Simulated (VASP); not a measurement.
Here is a VASP 6.6.1 calculation.

INCAR

```
SYSTEM = AlP
  PREC = Accurate
  ENCUT = 400
  EDIFF = 1E-6
  ISMEAR = 0
  SIGMA = 0.05
  LREAL = .False.
  LASPH = .True.
  NELM = 120
  ALGO = Normal
  ISIF = 2
  LWAVE = .False.
  LCHARG = .True.
  LDIPOL = .True.
  IDIPOL = 3
  DIPOL = 0.5 0.5 0.367
  GGA = PE
  IVDW = 12
  LELF = .True.
  LVHAR = .True.
  LVACPOTAV = .True.
  NBANDS = 16
  GGA_COMPAT = .False.
  NELMDL = -8
```

Contents of KPOINTS:

```
regular mesh
0
Gamma
  9 9 1
  0 0 0
```

File POSCAR:

```
AlP
1.0
    3.9263056458      0.0000000000      0.0000000000
   -1.9631528229      3.4002804323      0.0000000000
    0.0000000000      0.0000000000     17.5175017991
Al P
2 2
Direct
    0.3333333333      0.6666666667      0.2573854966
    0.6666666667      1.3333333333      0.4776652456
    0.6666666667      0.3333333333      0.2568859448
    0.3333333333      1.6666666667      0.4771656938
```

Potentials or basis: VASP PAW PBE potentials, release 64 (Al, P).

Launch:

```sh
$ cat potpaw_PBE.64/Al/POTCAR potpaw_PBE.64/P/POTCAR > POTCAR
$ mpirun -np 1 vasp_std > vasp.out
```

Task: Estimate the band gap on the k mesh.

Result: 2.23 eV (least direct gap 2.32 eV).

Task: What does it give for the dispersion energy per atom?

Result: -0.176 eV.

Task: What does it give for the largest force?

Result: 0.275 eV/Å.

Forces on the atoms (eV/Å):
```
Al   0.000  0.000  0.275
Al   0.000  0.000 -0.274
P    0.000  0.000  0.027
P    0.000  0.000 -0.027
```

Caveat: the cell differs from its parent crystal (layers slid over each other).

Timing: the PBE+D3(BJ) single point behind this (4 atoms in its input) took 50 s of wall time on one MPI rank of Intel Xeon 8481C. The host was shared with other jobs.
